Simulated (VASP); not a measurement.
# Zr3H (P3m1) in VASP: further runs, part 2 of 2

VASP 6.6.1.

## (3) Relaxation of cell and atoms, PBE

This run uses another cell than the first one, of 17.95 Å³/atom.

Input file INCAR:

```
PREC = Accurate ; ENCUT = 600
EDIFF = 1E-6 ; ISMEAR = 0
SIGMA = 0.2 ; LREAL = F
LASPH = T ; NELM = 100
ALGO = Normal ; ISIF = 3
LWAVE = F ; LCHARG = F
GGA = PE ; IBRION = 2
NSW = 36 ; EDIFFG = -0.08
```

Input file KPOINTS:

```
regular mesh
0
Gamma
  7 7 3
```

Input file POSCAR:

```
Zr3H
1.0
    3.2500000000      0.0000000000      0.0000000000
   -1.6250000000      2.8145825600      0.0000000000
    0.0000000000      0.0000000000      7.8500000000
Zr H
3 1
Direct
    0.0000000000      0.0000000000      0.0000000000
    0.3333333300      0.6666666700      0.3333000000
    0.6666666700      0.3333333300      0.6667000000
    0.0000000000      0.0000000000      0.2500000000
```

Potentials or basis: VASP PAW PBE potentials, release 64 (Zr_sv, H).

The run is started by

```console
$ cat potpaw_PBE.64/Zr_sv/POTCAR potpaw_PBE.64/H/POTCAR > POTCAR
$ mpirun -np 1 vasp_std > vasp.out
```

OUTCAR:

```text
PREC = Accurate
   ENCUT = 600
   EDIFF = 1E-6
   ISMEAR = 0
   LREAL = F
   LASPH = T
   NELM = 100
   ISIF = 3
   GGA = PE
   IBRION = 2
   NSW = 36
   EDIFFG = -0.08

 ion  position               nearest neighbor table
   1  0.000  0.000  0.000-   4 1.96   3 3.22   2 3.22   2 3.22   3 3.22   3 3.22   2 3.22
   2  0.333  0.667  0.333-   4 1.99   4 1.99   4 1.99   1 3.22   1 3.22   1 3.22   3 3.22   3 3.22
                             3 3.22
   3  0.667  0.333  0.667-   1 3.22   1 3.22   1 3.22   2 3.22   2 3.22   2 3.22
   4  0.000  0.000  0.250-   1 1.96   2 1.99   2 1.99   2 1.99

  LATTYP: Found a hexagonal cell.
 ALAT       =     3.2500000000
 C/A-ratio  =     2.4153846154

  Lattice vectors:

 A1 = (   3.2500000000,   0.0000000000,   0.0000000000)
 A2 = (  -1.6250000000,   2.8145825600,   0.0000000000)
 A3 = (   0.0000000000,   0.0000000000,   7.8500000000)

Analysis of symmetry for initial positions (statically):
=====================================================================
 Subroutine PRICEL returns:
 Original cell was already a primitive cell.

 Routine SETGRP: Setting up the symmetry group for a
 hexagonal supercell.

 Subroutine GETGRP returns: Found  6 space group operations
 (whereof  6 operations were pure point group operations)
 out of a pool of 24 trial point group operations.

The static configuration has the point symmetry C_3v.

Analysis of symmetry for dynamics (positions and initial velocities):
=====================================================================
 Subroutine PRICEL returns:
 Original cell was already a primitive cell.

 Routine SETGRP: Setting up the symmetry group for a
 hexagonal supercell.

 Subroutine GETGRP returns: Found  6 space group operations
 (whereof  6 operations were pure point group operations)
 out of a pool of 24 trial point group operations.

The dynamic configuration has the point symmetry C_3v.
[... 104 lines left out ...]
   ISIF   =      3    stress and relaxation
   ISYM   =      2    0-nonsym 1-usesym 2-fastsym
   POTIM  = 0.5000    time-step for ionic-motion
   TEBEG  =    0.0;   TEEND  =   0.0 temperature during run
   PSTRESS=    0.0 pullay stress
   NELECT =      37.0000    total number of electrons
   NUPDOWN=      -1.0000    fix difference up-down
   EMIN   =  10.00;   EMAX   =-10.00  energy-range for DOS
   EFERMI =   0.00;   METHOD = LEGACY
   ISMEAR =     0;   SIGMA  =   0.20  broadening in eV -4-tet -1-fermi 0-gaus
   EFERMI_NEDOS =   21; number of points for ismear=-14 and -15
   IALGO  =     38    algorithm
   IMIX   =      4    mixing-type and parameters
     AMIX     =   0.40;   BMIX     =  1.00
     AMIX_MAG =   1.60;   BMIX_MAG =  1.00
  volume/ion in A,a.u.               =      17.95       121.14
  Fermi-wavevector in a.u.,A,eV,Ry     =   1.312461  2.480192 23.436768  1.722554
  Thomas-Fermi vector in A             =   2.442852
   LORBIT       =      0    0 simple, 1 ext, 2 COOP (PROOUT), +10 PAW based schemes
   GGA     = PE    functional components
   LHFCALC =     F    Hartree Fock is set to
   AEXX    =    0.0000 exact exchange contribution
   IVDW    =     0    specifies the selected vdW correction
   LEPSILON=     F    determine dielectric tensor
   LRPA    =     F    only Hartree local field effects (RPA)
 conjugate gradient relaxation of ions
 non-spin polarized calculation
 Gauss-broadening in eV      SIGMA  =   0.20
  energy-cutoff  :      600.00
  volume of cell :       71.81
 maximum number of plane-waves:      2443
 NGX is ok and might be reduce to    28

--------------------------------------- Ionic step        1  -------------------------------------------

 number of electron      37.0000000 magnetization

 Free energy of the ion-electron system (eV)
  ---------------------------------------------------
  ext. energy  EPLUGINS =         0.00000000
  ---------------------------------------------------
  free energy    TOTEN  =       -29.42538727 eV

  energy without entropy =      -29.33586585  energy(sigma->0) =      -29.38062656

------------------------ aborting loop because EDIFF is reached ----------------------------------------

  FORCE on cell =-STRESS in cart. coord.  units (eV):
  Direction    XX          YY          ZZ          XY          YZ          ZX
  --------------------------------------------------------------------------------------
  -------------------------------------------------------------------------------------
  Total        1.2806453      1.2806453      2.3529471      0.0000000      0.0000000      0.0000000
  in kB       28.5740911     28.5740911     52.4995689      0.0000000      0.0000000      0.0000000
  external PRESSURE =      36.5492504 kB  Pullay stress =       0.0000000 kB
[... 253 lines left out ...]
--------------------------------------- Ionic step        8  -------------------------------------------

 number of electron      37.0000000 magnetization

 Free energy of the ion-electron system (eV)
  ---------------------------------------------------
  ext. energy  EPLUGINS =         0.00000000
  ---------------------------------------------------
  free energy    TOTEN  =       -29.53574514 eV

  energy without entropy =      -29.44800560  energy(sigma->0) =      -29.49187537

 E-fermi :   8.3917     XC(G=0): -10.9905

 val. band max:        8.3746811756   @ k =   0.1429  -0.0000   0.3333
 cond. band min:       8.4287553310   @ k =   0.1429   0.1429   0.0000
 fundamental gap:      0.0540741554
 Fermi energy:         8.3916741240

 k-point     1 :       0.0000    0.0000    0.0000
  band No.  band energies     occupation
      1     -40.3861      2.00000
      2     -40.2971      2.00000
      3     -40.1505      2.00000
      4     -18.6082      2.00000
      5     -18.5535      2.00000
      6     -18.0672      2.00000
[... 520 lines left out ...]
  FREE ENERGIE OF THE ION-ELECTRON SYSTEM (eV)
  ---------------------------------------------------
  free  energy   TOTEN  =       -29.5357451421 eV

  energy  without entropy=      -29.4480056035  energy(sigma->0) =      -29.49187537

 reached required accuracy - stopping structural energy minimisation
```

OSZICAR:

```text
N       E                     dE             d eps       ncg     rms          rms(c)
DAV:   1     0.395370211493E+03    0.39537E+03   -0.21637E+04   880   0.184E+03
[... 87 lines left out ...]
DAV:   2    -0.295364627727E+02    0.27274E-02   -0.17204E-02  1046   0.106E+00    0.212E-01
DAV:   3    -0.295360344335E+02    0.42834E-03   -0.93120E-03  1406   0.582E-01    0.123E-01
DAV:   4    -0.295356110656E+02    0.42337E-03   -0.46406E-03  1328   0.369E-01    0.850E-02
DAV:   5    -0.295356786269E+02   -0.67561E-04   -0.22887E-04  1258   0.965E-02    0.449E-02
DAV:   6    -0.295357396939E+02   -0.61067E-04   -0.12886E-04  1450   0.582E-02    0.113E-02
DAV:   7    -0.295357447568E+02   -0.50629E-05   -0.34962E-05  1300   0.356E-02    0.733E-03
DAV:   8    -0.295357451421E+02   -0.38526E-06   -0.43510E-06   914   0.139E-02
   8 F= -.29535745E+02 E0= -.29491875E+02  d E =-.129000E-02
```

Wall time 5 min (1 thread of Intel Xeon Platinum 8488C (Sapphire Rapids), shared host); peak memory 0.23 GiB.

Results:

```
Free energy                           : -29.5357 eV
Relaxed volume                        : 18.44 Å³/atom
Relaxed cell                          : a = 3.260 Å, b = 3.260 Å, c = 8.015 Å, α = 90.00°, β = 90.00°, γ = 120.00°
Space group after relaxing (to 0.1 Å) : P3m1 (No. 156)
Energy gained by relaxing             : 27.6 meV/atom
Ionic steps                           : 8
Pressure after relaxing               : 0.1 GPa
Largest force after relaxing          : 0.044 eV/Å
Band gap on the k mesh                : zero (an odd number of electrons rules out a gap without spin polarisation)
```

Forces on the atoms (eV/Å):
```
Zr   0.000  0.000  0.044
Zr   0.000  0.000 -0.031
Zr   0.000  0.000  0.028
H    0.000  0.000 -0.041
```

Step by step:
```
step  energy change (eV)  largest force (eV/Å)  pressure (GPa)  volume (Å³)
   1              0.0000                0.9728            3.65        71.81
   2             -0.0704                0.3937           -2.63        76.14
   3             -0.0749                0.4861           -1.50        75.25
   4             -0.1002                0.2748           -0.42        74.27
   5             -0.1052                0.2233            0.36        73.62
   6             -0.1088                0.1302           -0.08        73.91
   7             -0.1091                0.0950           -0.24        74.01
   8             -0.1104                0.0442            0.07        73.76
```

Final structure:
```
Zr H
1.0
     3.25979    0.00000    0.00000
    -1.62989    2.82306    0.00000
     0.00000    0.00000    8.01540
Zr H
3 1
Direct
  0.00000 0.00000 0.98994
  0.33333 0.66667 0.34676
  0.66667 0.33333 0.66761
  0.00000 0.00000 0.24570
```

Levels at points of the mesh, in eV from the Fermi level:
```
           k point  band 15  band 16  band 17  band 18  band 19  band 20  band 21  band 22
(0.00, 0.00, 0.00)    -3.14    -1.06     0.27     0.79     0.79     1.01     1.06     1.06
```

Caveat: the relaxation stopped at a loose force limit of 0.08 eV/Å, so its end isn't a converged minimum.

## (4) Single point, PBE

This run uses another cell than the first one, of 17.99 Å³/atom.

Input file INCAR:

```
ALGO = Normal ; EDIFF = 1E-6
ENCUT = 520 ; GGA = PE
ISIF = 2 ; ISMEAR = 0
LASPH = True ; LCHARG = False
LREAL = False ; LWAVE = False
NBANDS = 26 ; NELM = 100
PREC = Accurate ; SIGMA = 0.1
```

Input file KPOINTS:

```
k-points
0
Gamma
  12 12 6
```

Input file POSCAR:

```
Zr3H
1.0
    3.1893378956      0.0000000000      0.0000000000
   -1.5946689478      2.7620476389      0.0000000000
    0.0000000000      0.0000000000      8.1702044101
Zr H
3 1
Direct
    0.0000000000      0.0000000000      0.9674293761
    0.3333333333      0.6666666667      0.2776701816
    0.3333333333      0.6666666667      0.6368733150
    0.6666666667      0.3333333333      0.7945690873
```

Potentials or basis: VASP PAW PBE potentials, release 64 (Zr_sv, H).

The run is started by

```console
$ cat potpaw_PBE.64/Zr_sv/POTCAR potpaw_PBE.64/H/POTCAR > POTCAR
$ mpirun -np 1 vasp_std > vasp.out
```

OUTCAR:

```text
EDIFF = 1E-6
   ENCUT = 520
   GGA = PE
   ISIF = 2
   ISMEAR = 0
   LASPH = True
   LREAL = False
   NELM = 100
   PREC = Accurate

 ion  position               nearest neighbor table
   1  0.000  0.000  0.967-   4 2.32   4 2.32   4 2.32   2 3.13   2 3.13   2 3.13   3 3.27   3 3.27
                             3 3.27
   2  0.333  0.667  0.278-   3 2.93   1 3.13   1 3.13   1 3.13
   3  0.333  0.667  0.637-   4 2.25   4 2.25   4 2.25   2 2.93   1 3.27   1 3.27   1 3.27
   4  0.667  0.333  0.795-   3 2.25   3 2.25   3 2.25   1 2.32   1 2.32   1 2.32

  LATTYP: Found a hexagonal cell.
 ALAT       =     3.1893378956
 C/A-ratio  =     2.5617243069

  Lattice vectors:

 A1 = (   3.1893378956,   0.0000000000,   0.0000000000)
 A2 = (  -1.5946689478,   2.7620476389,   0.0000000000)
 A3 = (   0.0000000000,   0.0000000000,   8.1702044101)

Analysis of symmetry for initial positions (statically):
=====================================================================
 Subroutine PRICEL returns:
 Original cell was already a primitive cell.

 Routine SETGRP: Setting up the symmetry group for a
 hexagonal supercell.

 Subroutine GETGRP returns: Found  6 space group operations
 (whereof  6 operations were pure point group operations)
 out of a pool of 24 trial point group operations.

The static configuration has the point symmetry C_3v.

Analysis of symmetry for dynamics (positions and initial velocities):
=====================================================================
 Subroutine PRICEL returns:
 Original cell was already a primitive cell.

 Routine SETGRP: Setting up the symmetry group for a
 hexagonal supercell.

 Subroutine GETGRP returns: Found  6 space group operations
 (whereof  6 operations were pure point group operations)
 out of a pool of 24 trial point group operations.

[... 120 lines left out ...]
   EFERMI_NEDOS =   21; number of points for ismear=-14 and -15
   IALGO  =     38    algorithm
   IMIX   =      4    mixing-type and parameters
     AMIX     =   0.40;   BMIX     =  1.00
     AMIX_MAG =   1.60;   BMIX_MAG =  1.00
  volume/ion in A,a.u.               =      17.99       121.42
  Fermi-wavevector in a.u.,A,eV,Ry     =   1.311456  2.478293 23.400904  1.719918
  Thomas-Fermi vector in A             =   2.441917
   LORBIT       =      0    0 simple, 1 ext, 2 COOP (PROOUT), +10 PAW based schemes
   GGA     = PE    functional components
   LHFCALC =     F    Hartree Fock is set to
   AEXX    =    0.0000 exact exchange contribution
   IVDW    =     0    specifies the selected vdW correction
   LEPSILON=     F    determine dielectric tensor
   LRPA    =     F    only Hartree local field effects (RPA)
 non-spin polarized calculation
 Gauss-broadening in eV      SIGMA  =   0.10
  energy-cutoff  :      520.00
  volume of cell :       71.97
 maximum number of plane-waves:      1965
   NGX = 11   NGY = 11   NGZ = 31

 number of electron      37.0000001 magnetization

 Free energy of the ion-electron system (eV)
  ---------------------------------------------------
  ext. energy  EPLUGINS =         0.00000000
  ---------------------------------------------------
  free energy    TOTEN  =       -29.20180384 eV

  energy without entropy =      -29.18012569  energy(sigma->0) =      -29.19096477

 E-fermi :   8.8103     XC(G=0): -11.0985

 val. band max:        8.8071546269   @ k =   0.3333   0.1667   0.0000
 cond. band min:       8.8139055928   @ k =   0.1667   0.0833   0.3333
 fundamental gap:      0.0067509659
 Fermi energy:         8.8102957404

 k-point     1 :       0.0000    0.0000    0.0000
  band No.  band energies     occupation
      1     -39.9913      2.00000
      2     -39.9027      2.00000
      3     -39.8648      2.00000
      4     -18.3383      2.00000
      5     -18.2709      2.00000
      6     -17.6070      2.00000
[... 685 lines left out ...]
     25      11.1276      0.00000
     26      11.4791      0.00000

 [... further k-points ...]

------------------------ aborting loop because EDIFF is reached ----------------------------------------

  FORCE on cell =-STRESS in cart. coord.  units (eV):
  Direction    XX          YY          ZZ          XY          YZ          ZX
  --------------------------------------------------------------------------------------
  -------------------------------------------------------------------------------------
  Total       -0.0035407     -0.0035407      0.0112098      0.0000000      0.0000000      0.0000000
  in kB       -0.0788208     -0.0788208      0.2495428      0.0000000      0.0000000      0.0000000
  external PRESSURE =       0.0306338 kB  Pullay stress =       0.0000000 kB

 VOLUME and BASIS-vectors are now :
 -----------------------------------------------------------------------------
  energy-cutoff  :      520.00
  volume of cell :       71.97
      direct lattice vectors                 reciprocal lattice vectors
     3.189337896  0.000000000  0.000000000     0.313544702  0.181025118  0.000000000
    -1.594668948  2.762047639  0.000000000     0.000000000  0.362050236  0.000000000
     0.000000000  0.000000000  8.170204410     0.000000000  0.000000000  0.122395959

 POSITION                                       TOTAL-FORCE (eV/Angst)
 -----------------------------------------------------------------------------------
      0.00000      0.00000      7.90410         0.000000     -0.000000      0.002685
     -0.00000      1.84137      2.26862        -0.000000     -0.000000     -0.004109
     -0.00000      1.84137      5.20339        -0.000000      0.000000      0.000384
      1.59467      0.92068      6.49179         0.000000     -0.000000      0.001040
 -----------------------------------------------------------------------------------
    total drift:                                0.000001     -0.000000      0.000029

  FREE ENERGIE OF THE ION-ELECTRON SYSTEM (eV)
  ---------------------------------------------------
  free  energy   TOTEN  =       -29.2018038411 eV

  energy  without entropy=      -29.1801256930  energy(sigma->0) =      -29.19096477
```

OSZICAR:

```text
N       E                     dE             d eps       ncg     rms          rms(c)
DAV:   1     0.342312353382E+03    0.34231E+03   -0.19214E+04  5200   0.138E+03
DAV:   2    -0.442334664977E+01   -0.34674E+03   -0.33996E+03  5986   0.412E+02
DAV:   3    -0.297383025146E+02   -0.25315E+02   -0.24942E+02  9816   0.783E+01
DAV:   4    -0.307187696964E+02   -0.98047E+00   -0.97671E+00  6758   0.166E+01
DAV:   5    -0.307519477626E+02   -0.33178E-01   -0.33161E-01  7890   0.257E+00    0.193E+01
DAV:   6    -0.295074460922E+02    0.12445E+01   -0.40893E+00  6416   0.111E+01    0.768E+00
DAV:   7    -0.296772330732E+02   -0.16979E+00   -0.58522E+00  8196   0.105E+01    0.370E+00
DAV:   8    -0.291972913038E+02    0.47994E+00   -0.27410E+00  6992   0.575E+00    0.124E+00
DAV:   9    -0.292025596485E+02   -0.52683E-02   -0.17001E-01  7034   0.213E+00    0.919E-01
DAV:  10    -0.292018785062E+02    0.68114E-03   -0.63405E-02  6922   0.155E+00    0.211E-01
DAV:  11    -0.292017746592E+02    0.10385E-03   -0.68610E-03  7160   0.568E-01    0.504E-02
DAV:  12    -0.292018109890E+02   -0.36330E-04   -0.38847E-04  7142   0.127E-01    0.288E-02
DAV:  13    -0.292018020630E+02    0.89260E-05   -0.32414E-05  8192   0.391E-02    0.161E-02
DAV:  14    -0.292018044271E+02   -0.23642E-05   -0.52458E-06  5614   0.149E-02    0.361E-03
DAV:  15    -0.292018038411E+02    0.58600E-06   -0.53800E-07  3128   0.609E-03
   1 F= -.29201804E+02 E0= -.29190965E+02  d E =-.216781E-01
```

Run time: 2.4 min. Hardware: 1 thread of Intel Xeon Platinum 8488C (Sapphire Rapids), shared host; peak memory 0.28 GiB.

Results:

- Free energy: -29.2018 eV
- Pressure: 0.0 GPa
- Largest force: 0.004 eV/Å
- Band gap on the k mesh: zero (an odd number of electrons rules out a gap without spin polarisation)

Forces in eV/Å, atoms in the order of the input:
```
Zr   0.000  0.000  0.003
Zr   0.000  0.000 -0.004
Zr   0.000  0.000  0.000
H    0.000  0.000  0.001
```

## (5) The runs side by side

```tsv
task	cell	k mesh	cutoff (eV)	smearing	gap on the mesh (eV)	pressure (GPa)	largest force (eV/Å)
single point	a = 3.257, b = 3.257, c = 8.041 Å, angles 90.0, 90.0, 120.0°, 4 atoms, atomic positions A	7 × 7 × 3	520	gaussian 0.2 eV	none	-0.1	0.05
relaxation of cell and atoms	relaxed from a = 3.250, b = 3.250, c = 7.850 Å, angles 90.0, 90.0, 120.0°, 4 atoms, atomic positions B	7 × 7 × 3	600	gaussian 0.2 eV	none	0.1	0.04
single point	a = 3.189, b = 3.189, c = 8.170 Å, angles 90.0, 90.0, 120.0°, 4 atoms, atomic positions C	12 × 12 × 6	520	gaussian 0.1 eV	none	0.0	-
```

Alike in all rows: level PBE; potentials or basis VASP PAW PBE potentials, release 64 (Zr_sv, H); no spin polarisation.

Caveats: the relaxation stopped at a loose force limit of 0.08 eV/Å, so its end isn't a converged minimum (at least some runs).

Absolute energies hang on the potentials; compare differences alone.

The gap in the log of VASP goes by the Fermi energy; the results here count the filled bands.